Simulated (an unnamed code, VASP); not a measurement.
One calculation of SnSe, two programs

The input INCAR:

```
SYSTEM = SnSe
  ALGO = Normal
  EDIFF = 1E-6
  EDIFFG = -0.005
  ENCUT = 600
  GGA = PS
  IBRION = 2
  ISIF = 3
  ISMEAR = -1
  LASPH = .True.
  LCHARG = .False.
  LREAL = .False.
  LWAVE = .False.
  NELM = 80
  NSW = 60
  PREC = Accurate
  SIGMA = 0.08
```

The input KPOINTS:

```
k-points
0
Gamma
  12 12 12
  0 0 0
```

Contents of POSCAR:

```
SnSe
1.0
    0.0000000000      3.0546685047      3.0546685047
    3.0546685047      0.0000000000      3.0546685047
    3.0546685047      3.0546685047      0.0000000000
Sn Se
1 1
Direct
    0.0000000000      0.0000000000      0.0000000000
    0.2500000000      0.2500000000      0.2500000000
```

Input for the unnamed code:

```yaml
crystal:
  lattice:
    - [0.0, 3.0546685047, 3.0546685047]
    - [3.0546685047, 0.0, 3.0546685047]
    - [3.0546685047, 3.0546685047, 0.0]
  atoms:
    - { symbol: Sn, position: [0.0, 0.0, 0.0] }
    - { symbol: Se, position: [0.25, 0.25, 0.25] }
kpoints:
  mp_grid: { grid: [12, 12, 12] }
scf:
  occupations: { method: fermi_dirac, width: 0.08 }
hamiltonian:
  xc: pbesol
  pseudopotentials: { kind: paw }
output:
  forces: true
  stress: true
relax:
  f_tol: 0.005
  max_steps: 40
  cell: {}
```

Alike in both runs: task relaxation of cell and atoms; functional PBEsol; k mesh 12 × 12 × 12; occupations fermi-dirac, width 0.08 eV; no spin polarisation.

|  | VASP | unnamed code |
| --- | --- | --- |
| version | VASP 6.6.1 | unnamed code |
| potentials or method | VASP PAW PBE potentials, release 64 (Sn_d, Se) | PAW with the unnamed code's default frozen-core files, scalar-relativistic |
| plane-wave cutoff (eV) | 600 | 420 |
| valence electrons in the cell | 20 | 30 |

VASP gave:

- relaxed volume (Å³/atom): 36.84
- relaxed cell length with the largest relative difference (Å): 4.706

Problem. Estimate the unnamed code's values.

Solution. Relaxed volume (Å³/atom): 36.78; relaxed cell length with the largest relative difference (Å): 4.703.

VASP's potentials were made for PBE, not for PBEsol. VASP's potentials hold 20 valence electrons a cell and the unnamed code's 30, so a difference there can come from the potentials and not from the codes.

Noted on VASP's run: the volume moved by over 15 %.

Time and hardware:

|  | unnamed code | VASP |
| --- | --- | --- |
| wall time | 45 s | not given |
| run on | 1 thread | 1 core |
| processor | Arm Neoverse V1 | AMD EPYC 9R45 (Zen 5) |
| launch command | `dft run input.yaml --threads 1 --pin off --max-ram 2048MiB --backend cpu --events-out ev --progress --plain --runs-dir out` | `mpirun -np 1 vasp_std > vasp.out` |

Each run was timed once on a host shared with other jobs, which can slow it. The unnamed code's time covers its whole relaxation, of 6 steps. The unnamed code was a development build.
